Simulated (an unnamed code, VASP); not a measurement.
**Hf2N in VASP and in the unnamed code**

INCAR

```
SYSTEM = Hf2N
  PREC = Accurate
  ENCUT = 520
  EDIFF = 1E-6
  ISMEAR = 0
  SIGMA = 0.15
  LREAL = .FALSE.
  LASPH = .TRUE.
  NELM = 60
  ALGO = Normal
  ISIF = 2
  LWAVE = .FALSE.
  LCHARG = .FALSE.
  GGA = CA
  NBANDS = 34
```

File KPOINTS:

```
regular mesh
0
G
  8 8 12
  0 0 0
```

The input POSCAR:

```
Hf2N
1.0
    5.6198096911      0.0000000000      0.0000000000
    0.0000000000      5.2521585898      0.0000000000
    0.0000000000      0.0000000000      3.2005839592
Hf N
4 2
Direct
    0.2954034337      0.2954034337      0.0000000000
    0.7045965663      0.7045965663      0.0000000000
    0.7954034337      0.2045965663      0.5000000000
    0.2045965663      0.7954034337      0.5000000000
    0.0000000000      0.0000000000      0.0000000000
    0.5000000000      0.5000000000      0.5000000000
```

Input for the unnamed code:

```yaml
crystal:
  lattice:
    - [5.6198096911, 0.0, 0.0]
    - [0.0, 5.2521585898, 0.0]
    - [0.0, 0.0, 3.2005839592]
  atoms:
    - { symbol: Hf, position: [0.2954034337, 0.2954034337, 0.0] }
    - { symbol: Hf, position: [0.7045965663, 0.7045965663, 0.0] }
    - { symbol: Hf, position: [0.7954034337, 0.2045965663, 0.5] }
    - { symbol: Hf, position: [0.2045965663, 0.7954034337, 0.5] }
    - { symbol: "N", position: [0.0, 0.0, 0.0] }
    - { symbol: "N", position: [0.5, 0.5, 0.5] }
basis:
  ecutwfc: 520.0
kpoints:
  mp_grid: { grid: [8, 8, 12] }
hamiltonian:
  xc: lda
  pseudopotentials: { kind: paw, paw: { folder: soft_1 } }
scf:
  occupations: { method: gaussian, width: 0.15 }
output:
  forces: true
  stress: true
  eigenvalues: true
```

Change from the starting cell: mode 4 frozen in at +0.000 Å, normal strain along x +0.0700.

Alike in both runs: task single point; functional LDA; k mesh 8 × 8 × 12; occupations gaussian, width 0.15 eV; no spin polarisation.

```csv
,VASP,unnamed code
version,VASP 6.6.1,unnamed code
potentials or method,"VASP PAW LDA potentials, release 64 (Hf_pv, N), cutoff 520 eV","scalar-relativistic, plane waves, PAW"
valence electrons in the cell,50,114
```

The unnamed code gave:

| Property | Result |
| --- | --- |
| gap on the k mesh at the Fermi level (eV) | none |
| pressure (GPa) | -12.3 |
| traceless stress, the component that is largest in VASP (GPa) | -8.09 |
| rms of the force components (eV/Å) | 0.138 |

Q: Estimate VASP's values.

A: gap on the k mesh at the Fermi level (eV): none; pressure (GPa): -12.6; traceless stress, the component that is largest in VASP (GPa): -8.12; rms of the force components (eV/Å): 0.141.

LDA's correlation is that of Perdew and Zunger in VASP and of Perdew and Wang (1992) in the unnamed code. Atom by atom the forces differ by 0.003 eV/Å (rms over components). A gap of «none» marks a metal or a gap that the smearing closes. VASP's potentials hold 50 valence electrons a cell and the unnamed code's 114, so a difference there can come from the potentials and not from the codes.

Spin-orbit coupling is off throughout.

Cost of the runs:

|  | VASP | unnamed code |
| --- | --- | --- |
| wall time | not given | 48 s |
| run on | 1 core | 4 threads |
| processor | virtual AMD Turin | Arm Neoverse N1 |
| launch command | `mpirun -np 1 vasp_std > vasp.out` | `dft run input.yaml --threads 4 --pin off --max-ram 8192MiB --backend cpu --events-out ev --progress --plain --runs-dir out` |

Each time is that of a single run on a host shared with other jobs, which can slow it. A run may also have computed things that aren't shown. The unnamed code was a development build. These times show the scale of the cost.
